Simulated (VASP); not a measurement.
# SiGe3Pt (P4mm) in VASP: single point with PBE

Aim: the single point of SiGe3Pt with PBE.

All numbers are computed with VASP 6.6.1; they aren't measurements. Logs are shortened: lines on timing, memory, paths and dates and some standing lists are left out, and cuts for length are marked.

### Step 1. The cell of the first run

Symmetry: P4mm, No. 99, tetragonal system. Conventional cell: a = 4.063 Å, b = 4.063 Å, c = 6.380 Å, α = 90.00°, β = 90.00°, γ = 90.00°. Si (site symmetry 4mm) has 8 Ge at 2.65 to 2.97 Å within 3.5 Å. Ge (site symmetry 4mm) has 1 Pt at 2.44 Å and 4 Si at 2.97 Å and 4 Ge at 3.19 Å within 3.2 Å. Ge (site symmetry 2mm) has 2 Pt at 2.52 Å and 2 Si at 2.65 Å and 6 Ge at 2.87 to 3.19 Å within 3.3 Å. Pt (site symmetry 4mm) has 5 Ge at 2.44 to 2.52 Å within 3.2 Å.

The cell was generated, and may not be a known phase.

### Step 2. Single point, PBE

Input file INCAR:

```
SYSTEM = SiGe3Pt
PREC = Accurate
ENCUT = 500
EDIFF = 1E-6
ISMEAR = 0
SIGMA = 0.2
LREAL = .False.
LASPH = .True.
NELM = 120
ALGO = Normal
ISIF = 2
LWAVE = .False.
LCHARG = .False.
GGA = PE
NBANDS = 36
GGA_COMPAT = .False.
```

Input file KPOINTS:

```
Automatic mesh
0
Gamma
  4 4 3
  0 0 0
```

Input file POSCAR:

```
SiGe3Pt
1.0
    4.0634681459      0.0000000000      0.0000000000
    0.0000000000      4.0634681459      0.0000000000
    0.0000000000      0.0000000000      6.3799050538
Si Ge Pt
1 3 1
Direct
    0.0000000000      0.0000000000      0.2451335311
    0.5000000000      0.5000000000      0.3622711838
    0.5000000000      0.0000000000     -0.0222309585
    0.0000000000      0.5000000000     -0.0222309585
    0.5000000000      0.5000000000      0.7451477223
```

Potentials or basis: VASP PAW PBE potentials, release 64 (Si, Ge_d, Pt).

On the command line:

```console
$ cat potpaw_PBE.64/Si/POTCAR potpaw_PBE.64/Ge_d/POTCAR potpaw_PBE.64/Pt/POTCAR > POTCAR
$ mpirun -np 1 vasp_std > vasp.out
```

OUTCAR:

```text
SYSTEM = SiGe3Pt
   PREC = Accurate
   ENCUT = 500
   EDIFF = 1E-6
   ISMEAR = 0
   LREAL = .False.
   LASPH = .True.
   NELM = 120
   ISIF = 2
   GGA = PE

 ion  position               nearest neighbor table
   1  0.000  0.000  0.245-   3 2.65   4 2.65   4 2.65   3 2.65   2 2.97   2 2.97   2 2.97   2 2.97

   2  0.500  0.500  0.362-   5 2.44   1 2.97   1 2.97   1 2.97   1 2.97
   3  0.500  0.000  0.978-   5 2.52   5 2.52   1 2.65   1 2.65   4 2.87   4 2.87   4 2.87   4 2.87

   4  0.000  0.500  0.978-   5 2.52   5 2.52   1 2.65   1 2.65   3 2.87   3 2.87   3 2.87   3 2.87

   5  0.500  0.500  0.745-   2 2.44   3 2.52   4 2.52   3 2.52   4 2.52

  LATTYP: Found a simple tetragonal cell.
 ALAT       =     4.0634681459
 C/A-ratio  =     1.5700640007

  Lattice vectors:

 A1 = (   4.0634681459,   0.0000000000,   0.0000000000)
 A2 = (   0.0000000000,   4.0634681459,   0.0000000000)
 A3 = (   0.0000000000,   0.0000000000,   6.3799050538)

Analysis of symmetry for initial positions (statically):
=====================================================================
 Subroutine PRICEL returns:
 Original cell was already a primitive cell.

 Routine SETGRP: Setting up the symmetry group for a
 simple tetragonal supercell.

 Subroutine GETGRP returns: Found  8 space group operations
 (whereof  8 operations were pure point group operations)
 out of a pool of 16 trial point group operations.

The static configuration has the point symmetry C_4v.

Analysis of symmetry for dynamics (positions and initial velocities):
=====================================================================
 Subroutine PRICEL returns:
 Original cell was already a primitive cell.

 Routine SETGRP: Setting up the symmetry group for a
 simple tetragonal supercell.

 Subroutine GETGRP returns: Found  8 space group operations
 (whereof  8 operations were pure point group operations)
 out of a pool of 16 trial point group operations.

The dynamic configuration has the point symmetry C_4v.

 Subroutine INISYM returns: Found  8 space group operations
 (whereof  8 operations are pure point group operations),
 and found     1 'primitive' translations

----------------------------------------------------------------------------------------

                                     Primitive cell

  volume of cell :     105.3435

  direct lattice vectors                    reciprocal lattice vectors
     4.063468146  0.000000000  0.000000000     0.246095199  0.000000000  0.000000000
[... 80 lines left out ...]
   LREAL  =      F    real-space projection
   EDIFFG = 0.1E-04   stopping-criterion for IOM
   NSW    =      0    number of steps for IOM
   IBRION =     -1    ionic relax: 0-MD 1-quasi-New 2-CG
   NFREE  =      0    steps in history (QN), initial steepest desc. (CG)
   ISIF   =      2    stress and relaxation
   ISYM   =      2    0-nonsym 1-usesym 2-fastsym
   POTIM  = 0.5000    time-step for ionic-motion
   TEBEG  =    0.0;   TEEND  =   0.0 temperature during run
   PSTRESS=    0.0 pullay stress
   NELECT =      56.0000    total number of electrons
   NUPDOWN=      -1.0000    fix difference up-down
   EMIN   =  10.00;   EMAX   =-10.00  energy-range for DOS
   EFERMI =   0.00;   METHOD = LEGACY
   ISMEAR =     0;   SIGMA  =   0.20  broadening in eV -4-tet -1-fermi 0-gaus
   EFERMI_NEDOS =   21; number of points for ismear=-14 and -15
   IALGO  =     38    algorithm
   IMIX   =      4    mixing-type and parameters
     AMIX     =   0.40;   BMIX     =  1.00
     AMIX_MAG =   1.60;   BMIX_MAG =  1.00
  volume/ion in A,a.u.               =      21.07       142.18
  Fermi-wavevector in a.u.,A,eV,Ry     =   1.326177  2.506111 23.929188  1.758746
  Thomas-Fermi vector in A             =   2.455583
   LORBIT       =      0    0 simple, 1 ext, 2 COOP (PROOUT), +10 PAW based schemes
   GGA     = PE    functional components
   LHFCALC =     F    Hartree Fock is set to
   AEXX    =    0.0000 exact exchange contribution
   IVDW    =     0    specifies the selected vdW correction
   LEPSILON=     F    determine dielectric tensor
   LRPA    =     F    only Hartree local field effects (RPA)
 non-spin polarized calculation
 Gauss-broadening in eV      SIGMA  =   0.20
  energy-cutoff  :      500.00
  volume of cell :      105.34
 maximum number of plane-waves:      2695
 NGX is ok and might be reduce to    30

 number of electron      55.9999927 magnetization

 Free energy of the ion-electron system (eV)
  ---------------------------------------------------
  ext. energy  EPLUGINS =         0.00000000
  ---------------------------------------------------
  free energy    TOTEN  =       -23.98221103 eV

  energy without entropy =      -23.95794274  energy(sigma->0) =      -23.97007689

 E-fermi :   5.7701     XC(G=0): -10.3661

 val. band max:        5.7459920124   @ k =   0.0000   0.0000   0.3333
 cond. band min:       5.9115225553   @ k =   0.5000   0.5000   0.0000
 fundamental gap:      0.1655305429
 Fermi energy:         5.7701247587

 k-point     1 :       0.0000    0.0000    0.0000
  band No.  band energies     occupation
      1     -19.1505      2.00000
      2     -19.1099      2.00000
      3     -19.0489      2.00000
      4     -19.0477      2.00000
      5     -19.0477      2.00000
      6     -19.0470      2.00000
[... 457 lines left out ...]
     35      12.0531      0.00000
     36      13.0197      0.00000

------------------------ aborting loop because EDIFF is reached ----------------------------------------

  FORCE on cell =-STRESS in cart. coord.  units (eV):
  Direction    XX          YY          ZZ          XY          YZ          ZX
  --------------------------------------------------------------------------------------
  -------------------------------------------------------------------------------------
  Total        0.1116234      0.1116234     -0.0859870      0.0000000     -0.0000000      0.0000000
  in kB        1.6976874      1.6976874     -1.3077825      0.0000000     -0.0000000      0.0000000
  external PRESSURE =       0.6958641 kB  Pullay stress =       0.0000000 kB

 VOLUME and BASIS-vectors are now :
 -----------------------------------------------------------------------------
  energy-cutoff  :      500.00
  volume of cell :      105.34
      direct lattice vectors                 reciprocal lattice vectors
     4.063468146  0.000000000  0.000000000     0.246095199  0.000000000  0.000000000
     0.000000000  4.063468146  0.000000000     0.000000000  0.246095199  0.000000000
     0.000000000  0.000000000  6.379905054     0.000000000  0.000000000  0.156742145

 POSITION                                       TOTAL-FORCE (eV/Angst)
 -----------------------------------------------------------------------------------
      0.00000      0.00000      1.56393        -0.000000      0.000000      0.000377
      2.03173      2.03173      2.31126        -0.000000     -0.000000      0.044738
      2.03173      0.00000      6.23807        -0.000000      0.000000     -0.011698
      0.00000      2.03173      6.23807         0.000000     -0.000000     -0.011698
      2.03173      2.03173      4.75397        -0.000000      0.000000     -0.021719
 -----------------------------------------------------------------------------------
    total drift:                                0.000000      0.000000     -0.003122

  FREE ENERGIE OF THE ION-ELECTRON SYSTEM (eV)
  ---------------------------------------------------
  free  energy   TOTEN  =       -23.9822110277 eV

  energy  without entropy=      -23.9579427434  energy(sigma->0) =      -23.97007689
```

OSZICAR:

```text
N       E                     dE             d eps       ncg     rms          rms(c)
DAV:   1     0.549233486496E+03    0.54923E+03   -0.26105E+04  1024   0.369E+03
DAV:   2     0.723240052076E+02   -0.47691E+03   -0.46186E+03   864   0.891E+02
DAV:   3    -0.189302460527E+02   -0.91254E+02   -0.89584E+02   960   0.202E+02
DAV:   4    -0.244116797264E+02   -0.54814E+01   -0.54193E+01  1032   0.572E+01
DAV:   5    -0.245399208074E+02   -0.12824E+00   -0.12788E+00  1000   0.923E+00    0.882E+00
DAV:   6    -0.241807733470E+02    0.35915E+00   -0.41387E+00  1104   0.100E+01    0.526E+00
DAV:   7    -0.240080806889E+02    0.17269E+00   -0.89719E-01  1100   0.714E+00    0.271E+00
DAV:   8    -0.239872852088E+02    0.20795E-01   -0.12761E-01  1072   0.341E+00    0.653E-01
DAV:   9    -0.239820671905E+02    0.52180E-02   -0.34756E-02  1068   0.152E+00    0.182E-01
DAV:  10    -0.239821431414E+02   -0.75951E-04   -0.30807E-03   988   0.497E-01    0.755E-02
DAV:  11    -0.239821967002E+02   -0.53559E-04   -0.23625E-04  1132   0.286E-01    0.249E-02
DAV:  12    -0.239822087980E+02   -0.12098E-04   -0.42826E-05  1080   0.696E-02    0.911E-03
DAV:  13    -0.239822109336E+02   -0.21356E-05   -0.54019E-06   852   0.430E-02    0.264E-03
DAV:  14    -0.239822110277E+02   -0.94089E-07   -0.17913E-06   668   0.140E-02
   1 F= -.23982211E+02 E0= -.23970077E+02  d E =-.242683E-01
```

stdout:

```text
POSCAR found type information on POSCAR SiGePt
 POSCAR found :  3 types and       5 ions
 scaLAPACK will be used
 LDA part: xc-table for (Slater+PW92), standard interpolation
 POSCAR, INCAR and KPOINTS ok, starting setup
 FFT: planning ... GRIDC
 FFT: planning ... GRID_SOFT
 FFT: planning ... GRID
 WAVECAR not read
 entering main loop
```

It took 66 s on 1 thread of AMD EPYC (Zen 3), shared host; peak memory 0.18 GiB.

Results:

| Item | Value |
| --- | --- |
| Free energy | -23.9822 eV |
| Pressure | 0.1 GPa |
| Largest force | 0.045 eV/Å |
| Band gap on the k mesh | zero (bands 28 and 29 overlap by 2.40 eV) |

Forces on the atoms (eV/Å):
```
Si   0.000  0.000  0.000
Ge   0.000  0.000  0.045
Ge   0.000  0.000 -0.012
Ge   0.000  0.000 -0.012
Pt   0.000  0.000 -0.022
```

Caveat: the k points lie up to 0.39 Å⁻¹ apart, too coarse for converged energies and pressures of a metal; spin-orbit coupling is left out, which moves the levels of the heavy elements.

The gap in the log of VASP goes by the Fermi energy; the results here count the filled bands.